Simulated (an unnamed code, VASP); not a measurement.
# MgSe: VASP beside the unnamed code

```
CELL_PARAMETERS angstrom
0.00000 2.93563 2.93563
2.93563 0.00000 2.93563
2.93563 2.93563 0.00000
ATOMIC_POSITIONS crystal
Mg 0.00000 0.00000 0.00000
Se 0.25000 0.25000 0.25000
```

Alike in both runs: task single point; functional LDA; k mesh 8 × 8 × 8; occupations gaussian, width 0.02 eV; no spin polarisation.

|  | VASP | unnamed code |
| --- | --- | --- |
| version | VASP 6.6.1 | unnamed code |
| potentials or method | VASP PAW LDA potentials, release 64 (Mg, Se), cutoff 600 eV | scalar-relativistic, plane waves, PAW |
| valence electrons in the cell | 8 | 26 |

The unnamed code gave:

```
gap on the k mesh at the Fermi level (eV) : 2.55
least direct gap on the mesh (eV)         : 2.55
pressure (GPa)                            : 0.0
```

**Question.** What did VASP give for the same quantities?

**Answer.** gap on the k mesh at the Fermi level (eV): 2.57; least direct gap on the mesh (eV): 2.57; pressure (GPa): -0.2.

The unnamed code warns that its potentials were made for another functional, while VASP's fit it. LDA's correlation is that of Perdew and Zunger in VASP and of Perdew and Wang (1992) in the unnamed code. VASP's potentials hold 8 valence electrons a cell and the unnamed code's 26, so a difference there can come from the potentials and not from the codes.

How long it took:

- unnamed code: 0.9 s of wall time on 4 threads of an Intel Xeon Platinum 8488C (Sapphire Rapids), started by `dft run input.yaml --threads 4 --pin off --max-ram 10240MiB --backend cpu --events-out ev --progress --plain --runs-dir out`.

Each time is that of a single run on a shared host, so it is rough. A time includes anything else that the run computed. The unnamed code was a development build.
